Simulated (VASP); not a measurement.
Input of a VASP 6.6.1 run:

INCAR

```
PREC = Accurate ; ENCUT = 500
EDIFF = 1E-7 ; ISMEAR = 0
SIGMA = 0.2 ; LREAL = F
LASPH = T ; NELM = 120
ALGO = Normal ; ISIF = 3
LWAVE = F ; LCHARG = F
GGA = PE ; IBRION = 2
NSW = 36 ; EDIFFG = -0.08
GGA_COMPAT = F ; NELMIN = 4
```

The input KPOINTS:

```
Automatic mesh
0
Gamma
  5 5 3
```

The input POSCAR:

```
B2Pd3Pt
1.0
    4.1533014900      0.0000000000      0.0000000000
   -2.0766507400      3.5968646000      0.0000000000
    0.0000000000      0.0000000000      5.6976613300
B Pd Pt
2 3 1
Direct
    0.3333333300      0.6666666700      0.0000000000
    0.6666666700      0.3333333300      0.0000000000
    0.3333333300      0.6666666700      0.5000000000
    0.6666666700      0.3333333300      0.5000000000
    0.0000000000      0.0000000000      0.0000000000
    0.0000000000      0.0000000000      0.5000000000
```

Potentials or basis: VASP PAW PBE potentials, release 64 (B, Pd, Pt).

Run with:

```console
$ cat potpaw_PBE.64/B/POTCAR potpaw_PBE.64/Pd/POTCAR potpaw_PBE.64/Pt/POTCAR > POTCAR
$ mpirun -np 1 vasp_std > vasp.out
```

(1) Predict the band gap on the k mesh.

(2) Predict the relaxed volume.

Results:

(1) zero (bands 23 and 24 overlap by 0.67 eV).

(2) 14.26 Å³/atom.

Caveat: the k points lie up to 0.42 Å⁻¹ apart in the final cell, too coarse for converged energies and pressures of a metal; spin-orbit coupling is left out, which moves the levels of the heavy elements.

Cost: the PBE cell relaxation behind this (6 atoms in its input) took 3 min on one MPI rank of Intel Xeon (Emerald Rapids). The host was shared with other jobs, which can slow a run.
